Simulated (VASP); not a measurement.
# N (Fm-3m) in VASP: further runs

Runs on N. Level: PBE. Tasks: single point.

Everything below comes from runs of VASP 6.6.1. Logs are shortened: lines on timing, memory, paths and dates and some standing lists are left out, and cuts for length are marked.

### 1 The cell of the first run

The structure is cubic, space group Fm-3m (No. 225). Conventional cell: a = 3.068 Å, b = 3.068 Å, c = 3.068 Å, α = 90.00°, β = 90.00°, γ = 90.00°. N (site symmetry m-3m) has 12 N at 2.17 Å within 2.9 Å.

### 2 Single point, PBE (volume scaled by 0.95)

INCAR

```
PREC = Accurate
ENCUT = 520
EDIFF = 1E-6
ISMEAR = -1
SIGMA = 0.05
LREAL = F
LASPH = T
NELM = 80
ALGO = Normal
ISIF = 2
LWAVE = F
LCHARG = F
GGA = PE
NBANDS = 8
```

KPOINTS

```
Automatic mesh
0
Gamma
  20 20 20
```

POSCAR

```
N
1.0
    0.0000000000      1.5340232491      1.5340232491
    1.5340232491      0.0000000000      1.5340232491
    1.5340232491      1.5340232491      0.0000000000
N
1
Direct
    0.0000000000      0.0000000000      0.0000000000
```

Potentials or basis: VASP PAW PBE potentials, release 64 (N).

Launch:

```sh
> cat potpaw_PBE.64/N/POTCAR > POTCAR
> mpirun -np 1 vasp_std > vasp.out
```

OUTCAR:

```text
PREC = Accurate
   ENCUT = 520
   EDIFF = 1E-6
   ISMEAR = -1
   LREAL = F
   LASPH = T
   NELM = 80
   ISIF = 2
   GGA = PE

 ion  position               nearest neighbor table
   1  0.000  0.000  0.000-

  LATTYP: Found a face centered cubic cell.
 ALAT       =     3.0680464982

  Lattice vectors:

 A1 = (   0.0000000000,   1.5340232491,   1.5340232491)
 A2 = (   1.5340232491,   0.0000000000,   1.5340232491)
 A3 = (   1.5340232491,   1.5340232491,   0.0000000000)

Analysis of symmetry for initial positions (statically):
=====================================================================
 Subroutine PRICEL returns:
 Original cell was already a primitive cell.

 Routine SETGRP: Setting up the symmetry group for a
 face centered cubic supercell.

 Subroutine GETGRP returns: Found 48 space group operations
 (whereof 48 operations were pure point group operations)
 out of a pool of 48 trial point group operations.

The static configuration has the point symmetry O_h .

Analysis of symmetry for dynamics (positions and initial velocities):
=====================================================================
 Subroutine PRICEL returns:
 Original cell was already a primitive cell.

 Routine SETGRP: Setting up the symmetry group for a
 face centered cubic supercell.

 Subroutine GETGRP returns: Found 48 space group operations
 (whereof 48 operations were pure point group operations)
 out of a pool of 48 trial point group operations.

The dynamic configuration has the point symmetry O_h .

 Subroutine INISYM returns: Found 48 space group operations
 (whereof 48 operations are pure point group operations),
 and found     1 'primitive' translations

----------------------------------------------------------------------------------------

                                     Primitive cell

  volume of cell :       7.2198

  direct lattice vectors                    reciprocal lattice vectors
     0.000000000  1.534023249  1.534023249    -0.325940301  0.325940301  0.325940301
     1.534023249  0.000000000  1.534023249     0.325940301 -0.325940301  0.325940301
     1.534023249  1.534023249  0.000000000     0.325940301  0.325940301 -0.325940301

  length of vectors
     2.169436484  2.169436484  2.169436484     0.564545162  0.564545162  0.564545162

  position of ions in fractional coordinates (direct lattice)
     0.000000000  0.000000000  0.000000000

  ion indices of the primitive-cell ions
   primitive index   ion index
                 1           1

----------------------------------------------------------------------------------------

 KPOINTS: Automatic mesh

Automatic generation of k-mesh.
 Grid dimensions read from file:
 generate k-points for:   20   20   20

 Generating k-lattice:

  Cartesian coordinates                     Fractional coordinates (reciprocal lattice)
    -0.016297015  0.016297015  0.016297015     0.050000000  0.000000000  0.000000000
     0.016297015 -0.016297015  0.016297015     0.000000000  0.050000000  0.000000000
     0.016297015  0.016297015 -0.016297015     0.000000000  0.000000000  0.050000000

  Length of vectors
     0.028227258  0.028227258  0.028227258

  Shift w.r.t. Gamma in fractional coordinates (k-lattice)
     0.000000000  0.000000000  0.000000000

 Subroutine IBZKPT returns following result:
 ===========================================

 Found    256 irreducible k-points:

 Following reciprocal coordinates:
            Coordinates               Weight
  0.000000  0.000000  0.000000      1.000000
  0.050000  0.000000  0.000000      8.000000
  0.100000  0.000000  0.000000      8.000000
  0.150000  0.000000  0.000000      8.000000
  0.200000  0.000000  0.000000      8.000000
  0.250000  0.000000  0.000000      8.000000
[... 16 lines left out ...]
 -0.400000  0.050000  0.000000     24.000000
 -0.350000  0.050000  0.000000     24.000000
 [... further k-points ...]
   k-points           NKPTS =    256   k-points in BZ     NKDIM =    256   number of bands    NBANDS=      8
   number of dos      NEDOS =    301   number of ions     NIONS =      1
   total plane-waves  NPLWV =   4096
   dimension x,y,z NGX =    16 NGY =   16 NGZ =   16
   dimension x,y,z NGXF=    32 NGYF=   32 NGZF=   32
   ions per type =               1
   NGX,Y,Z   is equivalent  to a cutoff of  12.26, 12.26, 12.26 a.u.
   NGXF,Y,Z  is equivalent  to a cutoff of  24.52, 24.52, 24.52 a.u.
 SYSTEM =  unknown system
   PREC   = accura    normal or accurate (medium, high low for compatibility)
   ISTART =      0    job   : 0-new  1-cont  2-samecut
   ICHARG =      2    charge: 1-file 2-atom 10-const
   ISPIN  =      1    spin polarized calculation?
   LNONCOLLINEAR =      F non collinear calculations
   LSORBIT =      F    spin-orbit coupling
   LASPH  =      T    aspherical Exc in radial PAW
   ENCUT  =  520.0 eV  38.22 Ry    6.18 a.u.   4.03  4.03  4.03*2*pi/ulx,y,z
   NELM   =     80;   NELMIN=  2; NELMDL= -5     # of ELM steps
   EDIFF  = 0.1E-05   stopping-criterion for ELM
   LREAL  =      F    real-space projection
   EDIFFG = 0.1E-04   stopping-criterion for IOM
   NSW    =      0    number of steps for IOM
   IBRION =     -1    ionic relax: 0-MD 1-quasi-New 2-CG
   NFREE  =      0    steps in history (QN), initial steepest desc. (CG)
   ISIF   =      2    stress and relaxation
   ISYM   =      2    0-nonsym 1-usesym 2-fastsym
   POTIM  = 0.5000    time-step for ionic-motion
   TEBEG  =    0.0;   TEEND  =   0.0 temperature during run
   PSTRESS=    0.0 pullay stress
   NELECT =       5.0000    total number of electrons
   NUPDOWN=      -1.0000    fix difference up-down
   EMIN   =  10.00;   EMAX   =-10.00  energy-range for DOS
   EFERMI =   0.00;   METHOD = LEGACY
   ISMEAR =    -1;   SIGMA  =   0.05  broadening in eV -4-tet -1-fermi 0-gaus
   EFERMI_NEDOS =   21; number of points for ismear=-14 and -15
   IALGO  =     38    algorithm
   IMIX   =      4    mixing-type and parameters
     AMIX     =   0.40;   BMIX     =  1.00
     AMIX_MAG =   1.60;   BMIX_MAG =  1.00
  volume/ion in A,a.u.               =       7.22        48.72
  Fermi-wavevector in a.u.,A,eV,Ry     =   1.448403  2.737086 28.543290  2.097873
  Thomas-Fermi vector in A             =   2.566248
   LORBIT       =      0    0 simple, 1 ext, 2 COOP (PROOUT), +10 PAW based schemes
   GGA     = PE    functional components
[... 5 lines left out ...]
 non-spin polarized calculation
  energy-cutoff  :      520.00
  volume of cell :        7.22
 maximum number of plane-waves:       204
   NGX =  9   NGY =  9   NGZ =  9

 number of electron       4.9999999 magnetization

 Free energy of the ion-electron system (eV)
  ---------------------------------------------------
  ext. energy  EPLUGINS =         0.00000000
  ---------------------------------------------------
  free energy    TOTEN  =        -3.83025796 eV

  energy without entropy =       -3.82459543  energy(sigma->0) =       -3.82742669

 E-fermi :   6.0192     XC(G=0): -12.8546

 val. band max:        6.0099565887   @ k =   0.3000   0.2000   0.0500
 cond. band min:       6.0440511507   @ k =  -0.4000   0.4000   0.2000
 fundamental gap:      0.0340945620
 Fermi energy:         6.0192086844

 k-point     1 :       0.0000    0.0000    0.0000
  band No.  band energies     occupation
      1     -14.6467      2.00000
      2      10.2657      0.00000
      3      10.2657      0.00000
      4      10.2657      0.00000
      5      30.5545      0.00000
      6      38.4774      0.00000
      7      38.4774      0.00000
      8      38.4774      0.00000

 k-point     2 :       0.0500    0.0000    0.0000
  band No.  band energies     occupation
      1     -14.5518      2.00000
      2      10.0128      0.00000
      3      10.2308      0.00000
      4      10.2308      0.00000
      5      30.6328      0.00000
      6      37.4003      0.00000
      7      38.5994      0.00000
      8      38.5994      0.00000

 k-point     3 :       0.1000    0.0000    0.0000
  band No.  band energies     occupation
      1     -14.2684      2.00000
      2       9.2761      0.00000
      3      10.1310      0.00000
      4      10.1310      0.00000
      5      30.8402      0.00000
      6      35.6113      0.00000
      7      38.9056      0.00000
      8      38.9056      0.00000

 k-point     4 :       0.1500    0.0000    0.0000
  band No.  band energies     occupation
      1     -13.7992      2.00000
      2       8.1180      0.00000
      3       9.9799      0.00000
      4       9.9799      0.00000
      5      31.0750      0.00000
      6      34.0654      0.00000
      7      39.1873      0.00000
      8      39.1873      0.00000

 k-point     5 :       0.2000    0.0000    0.0000
  band No.  band energies     occupation
      1     -13.1493      2.00000
      2       6.6302      0.00001
      3       9.7963      0.00000
      4       9.7963      0.00000
      5      31.0713      0.00000
      6      33.1242      0.00000
      7      39.1071      0.00000
      8      39.1071      0.00000
[... 177 lines left out ...]
 k-point    22 :      -0.4500    0.0500    0.0000
  band No.  band energies     occupation
      1      -7.6524      2.00000
      2      -2.1867      2.00000
      3       8.7451      0.00000
      4       9.0149      0.00000
      5      29.0512      0.00000
      6      32.6138      0.00000
      7      36.1676      0.00000
      8      36.3264      0.00000

 k-point    23 :      -0.4000    0.0500    0.0000
  band No.  band energies     occupation
      1      -8.6019      2.00000
      2      -0.9615      2.00000
      3       8.7450      0.00000
      4       9.1411      0.00000
      5      29.1999      0.00000
      6      32.7463      0.00000
      7      36.3921      0.00000
      8      36.4280      0.00000

 k-point    24 :      -0.3500    0.0500    0.0000
  band No.  band energies     occupation
      1      -9.7691      2.00000
      2       0.6988      2.00000
      3       8.8057      0.00000
      4       9.3078      0.00000
      5      29.4803      0.00000
      6      32.8829      0.00000
      7      36.6441      0.00000
      8      36.8650      0.00000

 [... further k-points ...]

------------------------ aborting loop because EDIFF is reached ----------------------------------------

  FORCE on cell =-STRESS in cart. coord.  units (eV):
  Direction    XX          YY          ZZ          XY          YZ          ZX
  --------------------------------------------------------------------------------------
  -------------------------------------------------------------------------------------
  Total        0.4362175      0.4362175      0.4362175     -0.0000000      0.0000000     -0.0000000
  in kB       96.8027891     96.8027891     96.8027891     -0.0000000      0.0000000     -0.0000000
  external PRESSURE =      96.8027891 kB  Pullay stress =       0.0000000 kB

 VOLUME and BASIS-vectors are now :
 -----------------------------------------------------------------------------
  energy-cutoff  :      520.00
  volume of cell :        7.22
      direct lattice vectors                 reciprocal lattice vectors
     0.000000000  1.534023249  1.534023249    -0.325940301  0.325940301  0.325940301
     1.534023249  0.000000000  1.534023249     0.325940301 -0.325940301  0.325940301
     1.534023249  1.534023249  0.000000000     0.325940301  0.325940301 -0.325940301

 POSITION                                       TOTAL-FORCE (eV/Angst)
 -----------------------------------------------------------------------------------
      0.00000      0.00000      0.00000         0.000000     -0.000000     -0.000000
 -----------------------------------------------------------------------------------
    total drift:                                0.000000      0.000000     -0.000000

  FREE ENERGIE OF THE ION-ELECTRON SYSTEM (eV)
  ---------------------------------------------------
  free  energy   TOTEN  =        -3.8302579597 eV

  energy  without entropy=       -3.8245954262  energy(sigma->0) =       -3.82742669
```

It took 5.1 s on 1 thread of Intel Xeon Platinum 8488C (Sapphire Rapids), shared host; peak memory 0.11 GiB.

What came out:

```yaml
Free_energy: -3.8303 eV
Pressure: 9.7 GPa
```

Levels at points of the mesh, in eV from the Fermi level:
```tsv
k point	band 1	band 2	band 3	band 4	band 5	band 6
(0.00, 0.00, 0.00)	-20.67	4.25	4.25	4.25	24.54	32.46
(0.50, 0.00, 0.00)	-13.50	-8.58	3.01	3.01	22.82	27.52
(0.50, 0.50, 0.00)	-10.80	-7.05	0.13	0.13	15.28	18.84
```

(Part 1 of 2 ends here.)
